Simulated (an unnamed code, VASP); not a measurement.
Given: the input of a run of VASP 6.6.1 on As.

The input POSCAR:

```
As
1.0
    1.8807968987      1.0858785957      3.5140619945
   -1.8807968987      1.0858785957      3.5140619945
    0.0000000000     -2.1717571915      3.5140619945
As
2
Direct
    0.2260000000      0.2260000000      0.2260000000
    0.7740000000      0.7740000000      0.7740000000
```

File INCAR.step1:

```
SYSTEM = As
ALGO     = Normal         ! electronic algorithm
EDIFF    = 1E-5           ! SCF threshold, eV
ENCUT    = 520            ! plane-wave cutoff, eV
GGA      = PE             ! functional
ISIF     = 2              ! what is computed and relaxed
ISMEAR   = -1             ! smearing method
LASPH    = .TRUE.         ! aspherical terms in the spheres
LCHARG   = .FALSE.        ! write CHGCAR
LREAL    = .FALSE.        ! projectors in reciprocal space
LWAVE    = .TRUE.         ! write WAVECAR
NBANDS   = 12             ! bands
NELM     = 100            ! most SCF steps
PREC     = Accurate       ! precision mode
SIGMA    = 0.05           ! smearing width, eV
```

INCAR.step2

```
SYSTEM = As
AEXX     = 0.1            ! exact-exchange fraction
ALGO     = Normal         ! electronic algorithm
EDIFF    = 1E-6           ! SCF threshold, eV
ENCUT    = 520            ! plane-wave cutoff, eV
ISIF     = 2              ! what is computed and relaxed
ISMEAR   = -1             ! smearing method
ISTART   = 1            
LASPH    = .TRUE.         ! aspherical terms in the spheres
LCHARG   = .FALSE.        ! write CHGCAR
LHFCALC  = .TRUE.         ! exact exchange
LMIXTAU  = .TRUE.       
LREAL    = .FALSE.        ! projectors in reciprocal space
LWAVE    = .FALSE.        ! write WAVECAR
METAGGA  = R2SCAN         ! meta-GGA
NBANDS   = 12             ! bands
NELM     = 100            ! most SCF steps
PREC     = Accurate       ! precision mode
PRECFOCK = Normal       
SIGMA    = 0.05           ! smearing width, eV
```

File KPOINTS:

```
k-points
0
G
  5 5 5
  0 0 0
```

Potentials or basis: VASP PAW PBE potentials, release 64 (As).

Run with:

```sh
$ cat potpaw_PBE.64/As/POTCAR > POTCAR
$ cp INCAR.step1 INCAR
$ mpirun -np 1 vasp_std > vasp.out
$ cp INCAR.step2 INCAR
$ mpirun -np 1 vasp_std > vasp.out
```

Q: Set up the same calculation for the unnamed code. Potentials there: unnamed-code PAW.

A: As run (the cutoff follows the program's own potentials):

The input input.yaml:

```yaml
crystal:
  lattice:
    - [1.8807968987, 1.0858785957, 3.5140619945]
    - [-1.8807968987, 1.0858785957, 3.5140619945]
    - [0.0, -2.1717571915, 3.5140619945]
  atoms:
    - { symbol: As, position: [0.226, 0.226, 0.226] }
    - { symbol: As, position: [0.774, 0.774, 0.774] }
hamiltonian:
  xc: { exchange: r2scan, correlation: r2scan, exx: { coeff: 0.1 } }
  pseudopotentials: { kind: paw }
kpoints:
  mp_grid: { grid: [5, 5, 5] }
scf:
  occupations: { method: fermi_dirac, width: 0.05 }
output:
  forces: true
  stress: true
  eigenvalues: true
```

Potentials or basis: unnamed-code PAW.

Command:

```bash
$ dft run input.yaml --threads 2 --pin off --max-ram 5632MiB --backend cpu --events-out ev --progress --plain --runs-dir out
```

Both were run:

|  | VASP | unnamed code | unnamed code less VASP |
| --- | --- | --- | --- |
| gap on the k mesh at the Fermi level (eV) | 0.39 | 0.36 | -0.030 |
| least direct gap on the mesh (eV) | 0.77 | 0.74 | -0.027 |
| pressure (GPa) | 0.7 | 0.9 | +0.18 |
| traceless stress, the component that is largest in VASP (GPa) | -0.64 | -0.59 | +0.054 |
| rms of the force components (eV/Å) | 0.043 | 0.056 | +0.0123 |

VASP's potentials were made for PBE, not for r2SCAN-based global hybrid. Atom by atom the forces differ by 0.012 eV/Å (rms over components). VASP's potentials hold 10 valence electrons a cell and the unnamed code's 30, so a difference there can come from the potentials and not from the codes.

Noted on the unnamed code's run: odd divisions of the mesh miss points on the zone boundary, where band edges often lie, so the gap on the mesh can be too wide.

Run times:

- unnamed code: 17 s of wall time on 2 threads of an Arm Neoverse V2, started by `dft run input.yaml --threads 2 --pin off --max-ram 5632MiB --backend cpu --events-out ev --progress --plain --runs-dir out`.

Each time is that of a single run on a shared host, so it is rough. A time includes anything else that the run computed. The unnamed code was a development build.
